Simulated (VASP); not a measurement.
Input of a VASP 6.6.1 run:

Contents of INCAR:

```
SYSTEM = Li3O2
ALGO = Normal
EDIFF = 1E-7
EDIFFG = -0.04
ENCUT = 750
GGA = PE
GGA_COMPAT = .FALSE.
IBRION = 2
ISIF = 3
ISMEAR = 0
ISPIN = 2
LASPH = .TRUE.
LCHARG = .FALSE.
LORBIT = 11
LREAL = .FALSE.
LWAVE = .FALSE.
MAGMOM = 0 0 0 0 0 0 0.5 0.5 0.5 0.5
NELM = 200
NELMIN = 4
NSW = 90
PREC = Accurate
SIGMA = 0.1
```

The input KPOINTS:

```
k-points
0
G
  4 4 4
  0 0 0
```

File POSCAR:

```
Li3O2
1.0
    4.9055531423      0.0000000000      0.0000000000
    0.0000000000      4.9055531423      0.0000000000
    0.0000000000      0.0000000000      4.9055531423
Li O
6 4
Direct
    0.0000000000      0.5000000000      0.5000000000
    0.0000000000      0.5000000000      0.0000000000
    0.5000000000      0.0000000000      0.5000000000
    0.0000000000      0.0000000000      0.5000000000
    0.5000000000      0.0000000000      0.0000000000
    0.5000000000      0.5000000000      0.0000000000
    0.2500000000      0.2500000000      0.2500000000
    0.2500000000      0.7500000000      0.7500000000
    0.7500000000      0.7500000000      0.2500000000
    0.7500000000      0.2500000000      0.7500000000
```

Potentials or basis: VASP PAW PBE potentials, release 64 (Li_sv, O).

Run with:

```sh
$ cat potpaw_PBE.64/Li_sv/POTCAR potpaw_PBE.64/O/POTCAR > POTCAR
$ mpirun -np 1 vasp_std > vasp.out
```

(1) Estimate the site moments.

(2) Estimate the relaxed volume.

Answers

(1) Li -0.00; O +0.41 μB.

(2) 9.44 Å³/atom.

Caveat: the volume moved by over 15 % at a fixed basis, so the end points are rough.

Cost: the PBE cell relaxation behind this (10 atoms in its input) took 10 min of wall time on one MPI rank of virtual AMD Turin. The host was shared with other jobs.
